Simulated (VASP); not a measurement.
# Zn2CdSe3 (I-4m2) in VASP: notebook

Runs on Zn2CdSe3. Level: PBE. Tasks: single point, relaxation of cell and atoms.

Program: VASP 6.6.1. These are calculated values, not measurements. Logs are shortened: lines on timing, memory, paths and dates and some standing lists are left out, and cuts for length are marked.

## Step 1: The cell of the first run

It takes space group I-4m2 (No. 119, tetragonal). The conventional cell has a = 4.023 Å, b = 4.023 Å, c = 17.067 Å, α = 90.00°, β = 90.00°, γ = 90.00°. Within 3.3 Å of Zn (site symmetry 2mm) lie 4 Se at 2.46 Å. Within 3.3 Å of Cd (site symmetry -4m2) lie 4 Se at 2.46 Å. Within 3.3 Å of Se (site symmetry 2mm) lie 2 Cd at 2.46 Å and 2 Zn at 2.46 Å. Se (site symmetry -4m2) has 4 Zn at 2.46 Å within 3.3 Å.

## Step 2: Single point, PBE

Input file INCAR:

```
SYSTEM = Zn2CdSe3
PREC = Accurate ; ENCUT = 520
EDIFF = 1E-7 ; ISMEAR = 0
SIGMA = 0.1 ; LREAL = .False.
LASPH = .True. ; NELM = 80
ALGO = Normal ; ISIF = 2
LWAVE = .False. ; LCHARG = .True.
GGA = PE ; LELF = .True.
LVHAR = .True. ; NBANDS = 36
```

Input file KPOINTS:

```
Automatic mesh
0
Gamma
  6 6 6
  0 0 0
```

Input file POSCAR:

```
Zn2CdSe3
1.0
   -2.0113301300      2.0113301300      8.5333510600
    2.0113301300     -2.0113301300      8.5333510600
    2.0113301300      2.0113301300     -8.5333510600
Zn Cd Se
2 1 3
Direct
    0.6666666700      0.6666666700      0.0000000000
    0.3333333300      0.3333333300      0.0000000000
    0.0000000000      0.0000000000      0.0000000000
    0.5833333300      0.0833333300      0.5000000000
    0.2500000000      0.7500000000      0.5000000000
    0.9166666700      0.4166666700      0.5000000000
```

Potentials or basis: VASP PAW PBE potentials, release 64 (Zn, Cd, Se).

Started as:

```console
$ cat potpaw_PBE.64/Zn/POTCAR potpaw_PBE.64/Cd/POTCAR potpaw_PBE.64/Se/POTCAR > POTCAR
$ mpirun -np 1 vasp_std > vasp.out
```

OUTCAR:

```text
SYSTEM = Zn2CdSe3
   PREC = Accurate
   ENCUT = 520
   EDIFF = 1E-7
   ISMEAR = 0
   LREAL = .False.
   LASPH = .True.
   NELM = 80
   ISIF = 2
   GGA = PE

 ion  position               nearest neighbor table
   1  0.667  0.667  0.000-   5 2.46   5 2.46   4 2.46   4 2.46
   2  0.333  0.333  0.000-   5 2.46   5 2.46   6 2.46   6 2.46
   3  0.000  0.000  0.000-   4 2.46   6 2.46   4 2.46   6 2.46
   4  0.583  0.083  0.500-   3 2.46   3 2.46   1 2.46   1 2.46
   5  0.250  0.750  0.500-   2 2.46   1 2.46   2 2.46   1 2.46
   6  0.917  0.417  0.500-   3 2.46   3 2.46   2 2.46   2 2.46

  LATTYP: Found a body centered tetragonal cell.
 ALAT       =     4.0226602600
 C/A-ratio  =     4.2426406947

  Lattice vectors:

 A1 = (  -2.0113301300,   2.0113301300,   8.5333510600)
 A2 = (   2.0113301300,  -2.0113301300,   8.5333510600)
 A3 = (   2.0113301300,   2.0113301300,  -8.5333510600)

Analysis of symmetry for initial positions (statically):
=====================================================================
 Subroutine PRICEL returns:
 Original cell was already a primitive cell.

 Routine SETGRP: Setting up the symmetry group for a
 body centered tetragonal supercell.

 Subroutine GETGRP returns: Found  8 space group operations
 (whereof  8 operations were pure point group operations)
 out of a pool of 16 trial point group operations.

The static configuration has the point symmetry D_2d.

Analysis of symmetry for dynamics (positions and initial velocities):
=====================================================================
 Subroutine PRICEL returns:
 Original cell was already a primitive cell.

 Routine SETGRP: Setting up the symmetry group for a
 body centered tetragonal supercell.

 Subroutine GETGRP returns: Found  8 space group operations
 (whereof  8 operations were pure point group operations)
 out of a pool of 16 trial point group operations.

The dynamic configuration has the point symmetry D_2d.

 Subroutine INISYM returns: Found  8 space group operations
 (whereof  8 operations are pure point group operations),
 and found     1 'primitive' translations

----------------------------------------------------------------------------------------

                                     Primitive cell

  volume of cell :     138.0849

  direct lattice vectors                    reciprocal lattice vectors
    -2.011330130  2.011330130  8.533351060     0.000000000  0.248591712  0.058593628
     2.011330130 -2.011330130  8.533351060     0.248591712  0.000000000  0.058593628
     2.011330130  2.011330130 -8.533351060     0.248591712  0.248591712  0.000000000

  length of vectors
     8.994941806  8.994941806  8.994941806     0.255403705  0.255403705  0.351561770

  position of ions in fractional coordinates (direct lattice)
     0.666666670  0.666666670  0.000000000
     0.333333330  0.333333330  0.000000000
     0.000000000  0.000000000  0.000000000
     0.583333330  0.083333330  0.500000000
     0.250000000  0.750000000  0.500000000
     0.916666670  0.416666670  0.500000000

  ion indices of the primitive-cell ions
   primitive index   ion index
                 1           1
                 2           2
                 3           3
                 4           4
                 5           5
                 6           6

----------------------------------------------------------------------------------------

 KPOINTS: Automatic mesh

Automatic generation of k-mesh.
 Grid dimensions read from file:
 generate k-points for:    6    6    6

 Generating k-lattice:

  Cartesian coordinates                     Fractional coordinates (reciprocal lattice)
     0.000000000  0.041431952  0.009765605     0.166666667 -0.000000000  0.000000000
     0.041431952  0.000000000  0.009765605    -0.000000000  0.166666667  0.000000000
     0.041431952  0.041431952  0.000000000     0.000000000  0.000000000  0.166666667

  Length of vectors
     0.042567284  0.042567284  0.058593628

  Shift w.r.t. Gamma in fractional coordinates (k-lattice)
     0.000000000  0.000000000  0.000000000

 Subroutine IBZKPT returns following result:
 ===========================================

 Found     30 irreducible k-points:

 Following reciprocal coordinates:
            Coordinates               Weight
  0.000000  0.000000  0.000000      1.000000
  0.166667 -0.000000  0.000000      8.000000
  0.333333 -0.000000  0.000000      8.000000
  0.500000 -0.000000  0.000000      4.000000
  0.166667  0.166667  0.000000      8.000000
  0.333333  0.166667  0.000000     16.000000
[... 16 lines left out ...]
 -0.333333 -0.333333  0.166667      8.000000
 -0.166667 -0.333333  0.166667      8.000000
 [... further k-points ...]
   k-points           NKPTS =     30   k-points in BZ     NKDIM =     30   number of bands    NBANDS=     36
   number of dos      NEDOS =    301   number of ions     NIONS =      6
   total plane-waves  NPLWV = 343000
   dimension x,y,z NGX =    70 NGY =   70 NGZ =   70
   dimension x,y,z NGXF=   140 NGYF=  140 NGZF=  140
   ions per type =               2   1   3
   NGX,Y,Z   is equivalent  to a cutoff of  12.94, 12.94, 12.94 a.u.
   NGXF,Y,Z  is equivalent  to a cutoff of  25.88, 25.88, 25.88 a.u.
 SYSTEM =  Zn2CdSe3
   PREC   = accura    normal or accurate (medium, high low for compatibility)
   ISTART =      0    job   : 0-new  1-cont  2-samecut
   ICHARG =      2    charge: 1-file 2-atom 10-const
   ISPIN  =      1    spin polarized calculation?
   LNONCOLLINEAR =      F non collinear calculations
   LSORBIT =      F    spin-orbit coupling
   LASPH  =      T    aspherical Exc in radial PAW
   ENCUT  =  520.0 eV  38.22 Ry    6.18 a.u.  16.72 16.72 16.72*2*pi/ulx,y,z
   NELM   =     80;   NELMIN=  2; NELMDL= -5     # of ELM steps
   EDIFF  = 0.1E-06   stopping-criterion for ELM
   LREAL  =      F    real-space projection
   EDIFFG = 0.1E-05   stopping-criterion for IOM
   NSW    =      0    number of steps for IOM
   IBRION =     -1    ionic relax: 0-MD 1-quasi-New 2-CG
   NFREE  =      0    steps in history (QN), initial steepest desc. (CG)
   ISIF   =      2    stress and relaxation
   ISYM   =      2    0-nonsym 1-usesym 2-fastsym
   POTIM  = 0.5000    time-step for ionic-motion
   TEBEG  =    0.0;   TEEND  =   0.0 temperature during run
   PSTRESS=    0.0 pullay stress
   NELECT =      54.0000    total number of electrons
   NUPDOWN=      -1.0000    fix difference up-down
   EMIN   =  10.00;   EMAX   =-10.00  energy-range for DOS
   EFERMI =   0.00;   METHOD = LEGACY
   ISMEAR =     0;   SIGMA  =   0.10  broadening in eV -4-tet -1-fermi 0-gaus
   EFERMI_NEDOS =   21; number of points for ismear=-14 and -15
   IALGO  =     38    algorithm
   IMIX   =      4    mixing-type and parameters
     AMIX     =   0.40;   BMIX     =  1.00
     AMIX_MAG =   1.60;   BMIX_MAG =  1.00
  volume/ion in A,a.u.               =      23.01       155.31
  Fermi-wavevector in a.u.,A,eV,Ry     =   1.197174  2.262331 19.500221  1.433226
  Thomas-Fermi vector in A             =   2.333096
   LORBIT       =      0    0 simple, 1 ext, 2 COOP (PROOUT), +10 PAW based schemes
   GGA     = PE    functional components
   LHFCALC =     F    Hartree Fock is set to
   AEXX    =    0.0000 exact exchange contribution
   IVDW    =     0    specifies the selected vdW correction
   LEPSILON=     F    determine dielectric tensor
   LRPA    =     F    only Hartree local field effects (RPA)
 non-spin polarized calculation
 Gauss-broadening in eV      SIGMA  =   0.10
  energy-cutoff  :      520.00
  volume of cell :      138.08
 maximum number of plane-waves:      3759
 NGX is ok and might be reduce to    70

 number of electron      54.0000004 magnetization

 Free energy of the ion-electron system (eV)
  ---------------------------------------------------
  ext. energy  EPLUGINS =         0.00000000
  ---------------------------------------------------
  free energy    TOTEN  =       -16.83483514 eV

  energy without entropy =      -16.83483514  energy(sigma->0) =      -16.83483514

 E-fermi :   2.4358     XC(G=0):  -9.4592

 val. band max:        1.9522804963   @ k =   0.0000   0.0000   0.0000
 cond. band min:       3.1033849729   @ k =   0.0000   0.0000   0.0000
 fundamental gap:      1.1511044766
 Fermi energy:         2.4357978556

 k-point     1 :       0.0000    0.0000    0.0000
  band No.  band energies     occupation
      1     -11.5226      2.00000
      2     -10.9567      2.00000
      3     -10.6971      2.00000
      4      -6.4633      2.00000
      5      -6.4633      2.00000
      6      -6.2801      2.00000
[... 28 lines left out ...]
     35       7.7601      0.00000
     36      10.5881      0.00000

 k-point     2 :       0.1667   -0.0000    0.0000
  band No.  band energies     occupation
      1     -11.4107      2.00000
      2     -10.9424      2.00000
      3     -10.6492      2.00000
      4      -6.4563      2.00000
      5      -6.4509      2.00000
      6      -6.1887      2.00000
[... 28 lines left out ...]
     35       8.2828      0.00000
     36       9.0731      0.00000

 k-point     3 :       0.3333   -0.0000    0.0000
  band No.  band energies     occupation
      1     -11.1444      2.00000
      2     -10.9022      2.00000
      3     -10.5945      2.00000
      4      -6.4418      2.00000
      5      -6.3761      2.00000
      6      -6.0795      2.00000
[... 28 lines left out ...]
     35       8.6854      0.00000
     36       8.8734      0.00000

 k-point     4 :       0.5000   -0.0000    0.0000
  band No.  band energies     occupation
      1     -10.9510      2.00000
      2     -10.8964      2.00000
      3     -10.6057      2.00000
      4      -6.4343      2.00000
      5      -6.3239      2.00000
      6      -6.1060      2.00000
[... 28 lines left out ...]
     35       8.7493      0.00000
     36       9.1529      0.00000

 k-point     5 :       0.1667    0.1667    0.0000
  band No.  band energies     occupation
      1     -11.2969      2.00000
      2     -10.9385      2.00000
      3     -10.5939      2.00000
      4      -6.4601      2.00000
      5      -6.4024      2.00000
      6      -6.1492      2.00000
[... 655 lines left out ...]
 k-point    22 :      -0.1667    0.5000    0.1667
  band No.  band energies     occupation
      1     -11.1122      2.00000
      2     -10.9518      2.00000
      3     -10.5780      2.00000
      4      -6.4419      2.00000
      5      -6.3786      2.00000
      6      -6.0806      2.00000
[... 28 lines left out ...]
     35       8.6237      0.00000
     36       8.9007      0.00000

 k-point    23 :      -0.3333   -0.3333    0.1667
  band No.  band energies     occupation
      1     -11.2458      2.00000
      2     -11.0307      2.00000
      3     -10.5535      2.00000
      4      -6.4593      2.00000
      5      -6.4057      2.00000
      6      -6.1500      2.00000
[... 28 lines left out ...]
     35       8.5584      0.00000
     36       8.7344      0.00000

 k-point    24 :      -0.1667   -0.3333    0.1667
  band No.  band energies     occupation
      1     -11.3695      2.00000
      2     -11.0382      2.00000
      3     -10.5951      2.00000
      4      -6.4563      2.00000
      5      -6.4522      2.00000
      6      -6.1878      2.00000
[... 28 lines left out ...]
     35       8.1539      0.00000
     36       8.8483      0.00000

 [... further k-points ...]
[... 5 lines left out ...]
  --------------------------------------------------------------------------------------
  -------------------------------------------------------------------------------------
  Total        7.1228196      7.1228196      7.0428189      0.0000000      0.0000000     -0.0000000
  in kB       82.6449279     82.6449279     81.7166921      0.0000000      0.0000000     -0.0000000
  external PRESSURE =      82.3355160 kB  Pullay stress =       0.0000000 kB

 VOLUME and BASIS-vectors are now :
 -----------------------------------------------------------------------------
  energy-cutoff  :      520.00
  volume of cell :      138.08
      direct lattice vectors                 reciprocal lattice vectors
    -2.011330130  2.011330130  8.533351060     0.000000000  0.248591712  0.058593628
     2.011330130 -2.011330130  8.533351060     0.248591712  0.000000000  0.058593628
     2.011330130  2.011330130 -8.533351060     0.248591712  0.248591712  0.000000000

 POSITION                                       TOTAL-FORCE (eV/Angst)
 -----------------------------------------------------------------------------------
      0.00000      0.00000     11.37780        -0.000000      0.000000      0.063151
      0.00000      0.00000      5.68890        -0.000000      0.000000     -0.063151
      0.00000      0.00000      0.00000        -0.000000      0.000000      0.000000
      0.00000      2.01133      1.42223         0.000000     -0.000000      1.855796
      2.01133      0.00000      4.26668        -0.000000      0.000000      0.000000
      0.00000      2.01133      7.11113         0.000000     -0.000000     -1.855796
 -----------------------------------------------------------------------------------
    total drift:                               -0.000001      0.000001      0.000000

  FREE ENERGIE OF THE ION-ELECTRON SYSTEM (eV)
  ---------------------------------------------------
  free  energy   TOTEN  =       -16.8348351412 eV

  energy  without entropy=      -16.8348351412  energy(sigma->0) =      -16.83483514
```

Wall time 7.1 min (1 thread of AMD EPYC 9R45 (Zen 5), shared host); peak memory 0.73 GiB.

What came out:

```
Free energy            : -16.8348 eV
Pressure               : 8.2 GPa
Largest force          : 1.856 eV/Å
Band gap on the k mesh : 1.15 eV
```

Forces on the atoms (eV/Å):
```
Zn   0.000  0.000  0.063
Zn   0.000  0.000 -0.063
Cd   0.000  0.000  0.000
Se   0.000  0.000  1.856
Se   0.000  0.000  0.000
Se   0.000  0.000 -1.856
```

Stress tensor (GPa, compression positive):
```
8.26 0.00 0.00
0.00 8.26 0.00
0.00 0.00 8.17
```

Caveat: the cell stands under pressure; forces of over 1 eV/Å act on the atoms, so gaps and moduli don't describe the material at rest. A k mesh can miss the band edges.

## Step 3: Single point, PBE

This run uses another cell than the first one, of 25.48 Å³/atom.

Input file INCAR:

```
  PREC = Accurate
  ENCUT = 520
  EDIFF = 1E-7
  ISMEAR = 0
  SIGMA = 0.1
  LREAL = False
  LASPH = True
  NELM = 100
  ALGO = Normal
  ISIF = 2
  LWAVE = False
  LCHARG = False
  GGA = PE
  NBANDS = 36
```

Input file KPOINTS:

```
Automatic mesh
0
Gamma
  6 6 6
```

Input file POSCAR:

```
Zn2CdSe3
1.0
   -2.0773080259      2.0773080259      8.8571553159
    2.0773080259     -2.0773080259      8.8571553159
    2.0773080259      2.0773080259     -8.8571553159
Zn Cd Se
2 1 3
Direct
    0.6715497320      0.6715497320      0.0000000000
    0.3284502680      0.3284502680      0.0000000000
    0.0000000000      0.0000000000      0.0000000000
    0.5937345571      0.0937345571      0.5000000000
    0.2500000000      0.7500000000      0.5000000000
    0.9062654429      0.4062654429      0.5000000000
```

Potentials or basis: VASP PAW PBE potentials, release 64 (Zn, Cd, Se).

Started as:

```console
$ cat potpaw_PBE.64/Zn/POTCAR potpaw_PBE.64/Cd/POTCAR potpaw_PBE.64/Se/POTCAR > POTCAR
$ mpirun -np 1 vasp_std > vasp.out
```

OUTCAR:

```text
PREC = Accurate
   ENCUT = 520
   EDIFF = 1E-7
   ISMEAR = 0
   LREAL = False
   LASPH = True
   NELM = 100
   ISIF = 2
   GGA = PE

 ion  position               nearest neighbor table
   1  0.672  0.672  0.000-   4 2.49   4 2.49   5 2.50   5 2.50
   2  0.328  0.328  0.000-   6 2.49   6 2.49   5 2.50   5 2.50
   3  0.000  0.000  0.000-   4 2.66   6 2.66   4 2.66   6 2.66
   4  0.594  0.094  0.500-   1 2.49   1 2.49   3 2.66   3 2.66
   5  0.250  0.750  0.500-   2 2.50   1 2.50   2 2.50   1 2.50
   6  0.906  0.406  0.500-   2 2.49   2 2.49   3 2.66   3 2.66
[... 1144 lines left out ...]
  -------------------------------------------------------------------------------------
  Total        0.1843088      0.1843088      0.3455920      0.0000000     -0.0000000     -0.0000000
  in kB        1.9315257      1.9315257      3.6217483      0.0000000     -0.0000000     -0.0000000
  external PRESSURE =       2.4949333 kB  Pullay stress =       0.0000000 kB

 VOLUME and BASIS-vectors are now :
 -----------------------------------------------------------------------------
  energy-cutoff  :      520.00
  volume of cell :      152.88
      direct lattice vectors                 reciprocal lattice vectors
    -2.077308026  2.077308026  8.857155316     0.000000000  0.240696129  0.056451533
     2.077308026 -2.077308026  8.857155316     0.240696129  0.000000000  0.056451533
     2.077308026  2.077308026 -8.857155316     0.240696129  0.240696129  0.000000000

 POSITION                                       TOTAL-FORCE (eV/Angst)
 -----------------------------------------------------------------------------------
      0.00000      0.00000     11.89604         0.000000     -0.000000      0.001167
      0.00000      0.00000      5.81827         0.000000     -0.000000     -0.001167
      0.00000      0.00000      0.00000        -0.000000      0.000000     -0.000000
      0.00000      2.07731      1.66044        -0.000000      0.000000      0.003170
      2.07731      0.00000      4.42858        -0.000000      0.000000     -0.000000
      0.00000      2.07731      7.19671        -0.000000      0.000000     -0.003170
 -----------------------------------------------------------------------------------
    total drift:                               -0.000002      0.000002     -0.000000

  FREE ENERGIE OF THE ION-ELECTRON SYSTEM (eV)
  ---------------------------------------------------
  free  energy   TOTEN  =       -17.4897993991 eV

  energy  without entropy=      -17.4897993990  energy(sigma->0) =      -17.48979940
```

OSZICAR:

```text
N       E                     dE             d eps       ncg     rms          rms(c)
DAV:   1     0.416926475186E+03    0.41693E+03   -0.24754E+04  2160   0.158E+03
DAV:   2     0.255686865186E+02   -0.39136E+03   -0.37566E+03  2196   0.376E+02
DAV:   3    -0.172729565398E+02   -0.42842E+02   -0.42394E+02  2472   0.124E+02
DAV:   4    -0.184603671903E+02   -0.11874E+01   -0.11844E+01  2500   0.200E+01
DAV:   5    -0.184698845296E+02   -0.95173E-02   -0.95141E-02  2552   0.179E+00    0.849E+00
DAV:   6    -0.175119431922E+02    0.95794E+00   -0.19557E+00  2820   0.256E+01    0.647E+00
DAV:   7    -0.174949887528E+02    0.16954E-01   -0.13502E+00  2372   0.616E+00    0.275E+00
DAV:   8    -0.174889161412E+02    0.60726E-02   -0.79493E-02  2376   0.248E+00    0.545E-01
DAV:   9    -0.174891420222E+02   -0.22588E-03   -0.78023E-03  2568   0.807E-01    0.178E-01
DAV:  10    -0.174895600637E+02   -0.41804E-03   -0.94825E-04  2380   0.179E-01    0.753E-02
DAV:  11    -0.174897672621E+02   -0.20720E-03   -0.15869E-04  2396   0.751E-02    0.204E-02
DAV:  12    -0.174897960445E+02   -0.28782E-04   -0.34661E-05  2460   0.448E-02    0.541E-03
DAV:  13    -0.174897981820E+02   -0.21375E-05   -0.40610E-06  2520   0.208E-02    0.262E-03
DAV:  14    -0.174897993325E+02   -0.11505E-05   -0.21481E-06  2356   0.103E-02    0.927E-04
DAV:  15    -0.174897993991E+02   -0.66567E-07   -0.20181E-07  2076   0.302E-03
   1 F= -.17489799E+02 E0= -.17489799E+02  d E =-.382348E-10
```

stdout:

```text
POSCAR found type information on POSCAR ZnCdSe
 POSCAR found :  3 types and       6 ions
 scaLAPACK will be used
 LDA part: xc-table for (Slater+PW92), standard interpolation
 POSCAR, INCAR and KPOINTS ok, starting setup
 FFT: planning ... GRIDC
 FFT: planning ... GRID_SOFT
 FFT: planning ... GRID
 WAVECAR not read
 entering main loop
```

Wall time 7.5 min (1 thread of AMD EPYC 9R45 (Zen 5), shared host); peak memory 0.69 GiB.

Results:

| Item | Value |
| --- | --- |
| Free energy | -17.4898 eV |
| Pressure | 0.2 GPa |
| Largest force | 0.003 eV/Å |
| Band gap on the k mesh | 0.83 eV |

Forces on the atoms (eV/Å):
```
Zn   0.000  0.000  0.001
Zn   0.000  0.000 -0.001
Cd   0.000  0.000  0.000
Se   0.000  0.000  0.003
Se   0.000  0.000  0.000
Se   0.000  0.000 -0.003
```

A k mesh can miss the band edges.

[end of part 1 of 2]
